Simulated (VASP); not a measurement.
The system is In2P3.

```
In P
1.0
     2.59904    1.50055   10.41187
    -2.59904    1.50055   10.41187
     0.00000   -3.00111   10.41187
In P
4 6
Cartesian
  0.0000 0.0000 10.9170
  0.0000 0.0000 4.7008
  0.0000 0.0000 20.3186
  0.0000 0.0000 26.5348
  1.2739 0.0000 7.8089
  -0.6370 1.1033 7.8089
  -0.6370 -1.1033 7.8089
  -1.2739 0.0000 23.4267
  0.6370 -1.1033 23.4267
  0.6370 1.1033 23.4267
```

| Quantity | Value |
| --- | --- |
| Program | VASP 6.6.1 |
| Task | relaxation of cell and atoms |
| Functional | PBE |
| Potentials or basis | VASP PAW PBE potentials, release 64 (In_d, P) |
| Cutoff | 600 eV |
| k mesh | 6 × 6 × 6 |
| Occupations | gaussian, width 0.1 eV |
| Spin | no spin polarisation |

At the start: pressure 0.5 GPa; volume 24.36 Å³/atom.

**Question.** How do energy, volume and symmetry change on relaxing?

**Answer.** Over 5 steps the energy falls by 2.2 meV/atom and the volume is 24.99 Å³/atom (+2.6 %); space group R-3c (No. 167, to 0.1 Å) before and after.

The path:
| step | energy change (eV) | largest force (eV/Å) | pressure (GPa) | volume (Å³) |
| --- | --- | --- | --- | --- |
| 1 | 0.0000 | 0.1916 | 0.50 | 243.64 |
| 2 | -0.0166 | 0.0183 | 0.44 | 246.31 |
| 3 | -0.0194 | 0.0907 | 0.42 | 247.87 |
| 4 | -0.0201 | 0.1265 | -0.33 | 251.62 |
| 5 | -0.0221 | 0.0258 | 0.01 | 249.86 |

Final structure:
```cif
data_structure
_symmetry_space_group_name_H-M 'P 1'
_symmetry_Int_Tables_number 1
_cell_length_a 10.9841
_cell_length_b 10.9841
_cell_length_c 10.9841
_cell_angle_alpha 27.528
_cell_angle_beta 27.528
_cell_angle_gamma 27.528
_cell_volume 249.86
loop_
_atom_site_label
_atom_site_type_symbol
_atom_site_fract_x
_atom_site_fract_y
_atom_site_fract_z
_atom_site_occupancy
In1 In 0.34938 0.34938 0.34938 1
In2 In 0.15062 0.15062 0.15062 1
In3 In 0.65062 0.65062 0.65062 1
In4 In 0.84938 0.84938 0.84938 1
P1 P 0.49239 0.00761 0.25000 1
P2 P 0.25000 0.49239 0.00761 1
P3 P 0.00762 0.25000 0.49239 1
P4 P 0.50761 0.99239 0.75000 1
P5 P 0.75000 0.50762 0.99239 1
P6 P 0.99238 0.75000 0.50762 1
```

The PBE cell relaxation behind this (10 atoms in its input) took 2.1 h (wall time) on one MPI rank of Intel Xeon 6975P-C (Granite Rapids). The command was `mpirun -np 1 vasp_std > vasp.out`. The host was shared with other jobs.
